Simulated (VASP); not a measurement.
**Ge2Sb: single point with PBE**

The system is Ge2Sb.

```
Ge Sb
1.0
     4.81857    0.00000    0.00000
    -2.40929    4.17301    0.00000
     0.00000    0.00000    3.30311
Ge Sb
2 1
Direct
  0.33333 0.66667 0.50000
  0.66667 0.33333 0.50000
  0.00000 0.00000 0.00000
```

The cell was generated, and may not be a known phase.

| Item | Value |
| --- | --- |
| Program | VASP 6.6.1 |
| Task | single point |
| Functional | PBE |
| Potentials or basis | VASP PAW PBE potentials, release 64 (Ge_d, Sb) |
| Cutoff | 500 eV |
| k mesh | 6 × 6 × 4 |
| Occupations | gaussian, width 0.1 eV |
| Spin | no spin polarisation |
| Dipole correction | no |
| Further INCAR settings | ALGO = Normal; EDIFF = 1e-06; NBANDS = 24 |

```json
{"Pressure": "-0.4 GPa", "Band gap on the k mesh": "zero (an odd number of electrons rules out a gap without spin polarisation)"}
```

Stress tensor (GPa, compression positive):
```
-0.43  0.00  0.00
 0.00 -0.43  0.00
 0.00  0.00 -0.22
```

Levels at points of the mesh, in eV from the Fermi level:
| k point | band 13 | band 14 | band 15 | band 16 | band 17 | band 18 | band 19 | band 20 | band 21 | band 22 |
| --- | --- | --- | --- | --- | --- | --- | --- | --- | --- | --- |
| (0.00, 0.00, 0.00) | -5.36 | -2.93 | -2.93 | -2.62 | -2.62 | 0.70 | 4.79 | 6.43 | 6.48 | 8.08 |
| (0.50, 0.00, 0.00) | -7.15 | -5.01 | 1.25 | 1.53 | 2.63 | 2.86 | 3.09 | 3.86 | 4.50 | 5.41 |
| (0.00, 0.00, 0.50) | -3.62 | -1.58 | -1.27 | -1.17 | -1.17 | -0.06 | -0.06 | 0.48 | 1.43 | 1.43 |
| (0.50, 0.00, 0.50) | -7.39 | -4.66 | -3.60 | -2.31 | -1.31 | -0.81 | 3.65 | 4.66 | 5.12 | 5.48 |

Run time: 18 s on 1 thread of Intel Xeon 8481C, on a shared host, peak memory 0.19 GiB.

Caveat: the k points lie up to 0.48 Å⁻¹ apart, too coarse for converged energies and pressures of a metal; spin-orbit coupling is left out, which moves the levels of the heavy elements; an odd number of electrons without spin polarisation forces a metal; a magnetic or distorted state may lie lower.
